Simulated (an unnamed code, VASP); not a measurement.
**Two plane-wave programs on CaTa**

Contents of INCAR:

```
SYSTEM = CaTa
PREC     = Accurate       ! precision mode
ENCUT    = 600            ! plane-wave cutoff, eV
EDIFF    = 1E-7           ! SCF threshold, eV
ISMEAR   = 0              ! smearing method
SIGMA    = 0.1            ! smearing width, eV
LREAL    = .False.        ! projectors in reciprocal space
LASPH    = .True.         ! aspherical terms in the spheres
NELM     = 60             ! most SCF steps
ALGO     = Fast           ! electronic algorithm
ISIF     = 3              ! what is computed and relaxed
LWAVE    = .False.        ! write WAVECAR
LCHARG   = .False.        ! write CHGCAR
GGA      = PE             ! functional
IBRION   = 2              ! ionic algorithm
NSW      = 100            ! ionic steps
EDIFFG   = -0.01          ! ionic threshold
```

The input KPOINTS:

```
Automatic mesh
0
Gamma
  16 16 16
  0 0 0
```

POSCAR

```
CaTa
1.0
    3.6753728606      0.0000000000      0.0000000000
    0.0000000000      3.6753728606      0.0000000000
    0.0000000000      0.0000000000      3.6753728606
Ca Ta
1 1
Direct
    0.0000000000      0.0000000000      0.0000000000
    0.5000000000      0.5000000000      0.5000000000
```

Input for the unnamed code:

```yaml
crystal:
  lattice:
    - [3.6753728606, 0.0, 0.0]
    - [0.0, 3.6753728606, 0.0]
    - [0.0, 0.0, 3.6753728606]
  atoms:
    - { symbol: Ca, position: [0.0, 0.0, 0.0] }
    - { symbol: Ta, position: [0.5, 0.5, 0.5] }
basis:
  ecutwfc: 420
kpoints:
  mp_grid: { grid: [16, 16, 16] }
hamiltonian:
  xc: pbe
scf:
  occupations: { method: gaussian, width: 0.1 }
output:
  forces: true
  stress: true
  eigenvalues: true
  write_density: true
  write_potential: true
  elf: true
  volumetric_format: npy
relax:
  adjacent_minimum: "off"
  f_tol: 0.01
  max_steps: 80
  cell: { stress_tol: 0.05 }
```

Alike in both runs: task relaxation of cell and atoms; functional PBE; k mesh 16 × 16 × 16; occupations gaussian, width 0.1 eV; no spin polarisation.

```csv
,VASP,unnamed code
version,VASP 6.6.1,unnamed code
potentials or method,"VASP PAW PBE potentials, release 64 (Ca_sv, Ta_pv)","scalar-relativistic, plane waves, PAW"
plane-wave cutoff (eV),600,420
valence electrons in the cell,21,23
```

The unnamed code gave:

- gap on the k mesh at the Fermi level, each at its own relaxed structure (eV): none
- relaxed volume (Å³/atom): 24.45
- relaxed length of the cell vector where the two differ most in proportion (Å): 3.657

**Question.** Estimate VASP's values.

**Answer.** gap on the k mesh at the Fermi level, each at its own relaxed structure (eV): none; relaxed volume (Å³/atom): 24.48; relaxed length of the cell vector where the two differ most in proportion (Å): 3.658.

A gap of «none» marks a metal or a gap that the smearing closes. VASP's potentials hold 21 valence electrons a cell and the unnamed code's 23, so a difference there can come from the potentials and not from the codes.

Spin-orbit coupling is off throughout.

Time and hardware:

|  | unnamed code | VASP |
| --- | --- | --- |
| wall time | 9.5 s | not given |
| run on | 1 thread | 1 core |
| processor | AMD EPYC 9B45 (Zen 5) | virtual AMD Turin |
| launch command | `dft run input.yaml --threads 1 --pin off --max-ram 2560MiB --backend cpu --events-out ev --progress --plain --runs-dir out` | `mpirun -np 1 vasp_std > vasp.out` |

Each run was timed once on a host shared with other jobs, which can slow it. The unnamed code's time covers its whole relaxation, of 4 steps. The unnamed code was a development build. These times show the scale of the cost.
